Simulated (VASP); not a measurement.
Wanted: the native input for a VASP 6.6.1 run.

| Item | Value |
| --- | --- |
| Task | single point |
| Functional | PBEsol |
| Potentials or basis | VASP PAW PBE potentials, release 64 (In_d, As) |
| Cutoff | 500 eV |
| k mesh | 12 × 12 × 12 |
| Occupations | gaussian, width 0.02 eV |
| Spin | no spin polarisation |
| Dipole correction | no |
| Further INCAR settings | ALGO = Normal; EDIFF = 1e-06; NBANDS = 16 |

The structure of InAs lies in POSCAR:

```
InAs
1.0
    0.0000000000      3.0490601873      3.0490601873
    3.0490601873      0.0000000000      3.0490601873
    3.0490601873      3.0490601873      0.0000000000
In As
1 1
Direct
    0.0000000000      0.0000000000      0.0000000000
    0.2500000000      0.2500000000      0.2500000000
```

One way to write it, as run:

INCAR

```
PREC = Accurate
ENCUT = 500
EDIFF = 1E-6
ISMEAR = 0
SIGMA = 0.02
LREAL = False
LASPH = True
NELM = 120
ALGO = Normal
ISIF = 2
LWAVE = False
LCHARG = False
GGA = PS
NBANDS = 16
GGA_COMPAT = False
```

KPOINTS

```
Automatic mesh
0
Gamma
  12 12 12
```

Potentials or basis: VASP PAW PBE potentials, release 64 (In_d, As).

The run is started by

```sh
$ cat potpaw_PBE.64/In_d/POTCAR potpaw_PBE.64/As/POTCAR > POTCAR
$ mpirun -np 1 vasp_std > vasp.out
```

It gave:

```
Pressure               : -0.2 GPa
Band gap on the k mesh : zero (filled and empty bands touch)
```

Caveat: semilocal functionals underestimate gaps, and a narrow one can read as zero; the PAW data sets were made with another functional, which shifts forces and pressure a little; spin-orbit coupling is left out, which moves the levels of the heavy elements.

Wall time 26 s on 1 thread of Intel(R) Xeon(R) Processor (Emerald Rapids), with other jobs on the host, peak memory 0.21 GiB.
